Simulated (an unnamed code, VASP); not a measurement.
**Zr2B in VASP and in the unnamed code**

The input INCAR:

```
SYSTEM = Zr2B
  PREC = Accurate
  ENCUT = 600
  EDIFF = 1E-6
  ISMEAR = 0
  SIGMA = 0.1
  LREAL = .False.
  LASPH = .True.
  NELM = 80
  ALGO = Normal
  ISIF = 3
  LWAVE = .False.
  LCHARG = .False.
  GGA = PE
  IBRION = 2
  NSW = 90
  EDIFFG = -0.04
```

File KPOINTS:

```
Automatic mesh
0
Gamma
  6 6 2
  0 0 0
```

Contents of POSCAR:

```
Zr2B
1.0
    2.9665578800      0.0000000000      0.0000000000
    0.0000000000      2.9665578800      0.0000000000
    0.0000000000      0.0000000000     11.1124238200
Zr B
4 2
Direct
    0.0000000000      0.5000000000      0.8641184600
    0.5000000000      0.0000000000      0.3641184600
    0.5000000000      0.0000000000      0.6358815400
    0.0000000000      0.5000000000      0.1358815400
    0.0000000000      0.0000000000      0.7500000000
    0.0000000000      0.0000000000      0.2500000000
```

Input for the unnamed code:

```yaml
crystal:
  lattice:
    - [2.96655788, 0.0, 0.0]
    - [0.0, 2.96655788, 0.0]
    - [0.0, 0.0, 11.11242382]
  atoms:
    - { symbol: Zr, position: [0.0, 0.5, 0.86411846] }
    - { symbol: Zr, position: [0.5, 0.0, 0.36411846] }
    - { symbol: Zr, position: [0.5, 0.0, 0.63588154] }
    - { symbol: Zr, position: [0.0, 0.5, 0.13588154] }
    - { symbol: B, position: [0.0, 0.0, 0.75] }
    - { symbol: B, position: [0.0, 0.0, 0.25] }
basis:
  ecutwfc: 420
kpoints:
  mp_grid: { grid: [6, 6, 2] }
hamiltonian:
  xc: pbe
scf:
  occupations: { method: gaussian, width: 0.1 }
  lower_state_search: "off"
output:
  forces: true
  stress: true
  eigenvalues: true
relax:
  adjacent_minimum: "off"
  f_tol: 0.04
  max_steps: 70
  cell: { stress_tol: 0.4 }
```

Change from the starting cell: species swapped into the AuI2 type (P4_2/mmc, No. 131).

Alike in both runs: task relaxation of cell and atoms; functional PBE; k mesh 6 × 6 × 2; occupations gaussian, width 0.1 eV; no spin polarisation.

|  | VASP | unnamed code |
| --- | --- | --- |
| version | VASP 6.6.1 | unnamed code |
| potentials or method | VASP PAW PBE potentials, release 64 (Zr_sv, B), cutoff 600 eV | scalar-relativistic, plane waves, PAW |
| valence electrons in the cell | 54 | 54 |

|  | VASP | unnamed code | unnamed code less VASP |
| --- | --- | --- | --- |
| gap on the k mesh at the Fermi level, each at its own relaxed structure (eV) | none | none | - |
| relaxed volume (Å³/atom) | 22.95 | 22.90 | -0.051 |
| relaxed length of the cell vector where the two differ most in proportion (Å) | 11.750 | 11.785 | +0.0357 |

A gap of «none» marks a metal or a gap that the smearing closes.

Noted on VASP's run: the volume moved by over 15 %.

Run times:

|  | VASP | unnamed code |
| --- | --- | --- |
| wall time | not given | 55 s |
| run on | 1 core | 1 thread |
| processor | Intel Xeon 6975P-C (Granite Rapids) | Intel Xeon Platinum 8259CL (Skylake/Cascade Lake) |
| launch command | `mpirun -np 1 vasp_std > vasp.out` | `dft run input.yaml --threads 1 --pin off --max-ram 2560MiB --backend cpu --events-out ev --progress --plain --runs-dir out` |

Each time is that of a single run on a shared host, so it is rough. The unnamed code's time covers its whole relaxation, of 9 steps. The unnamed code was a development build.
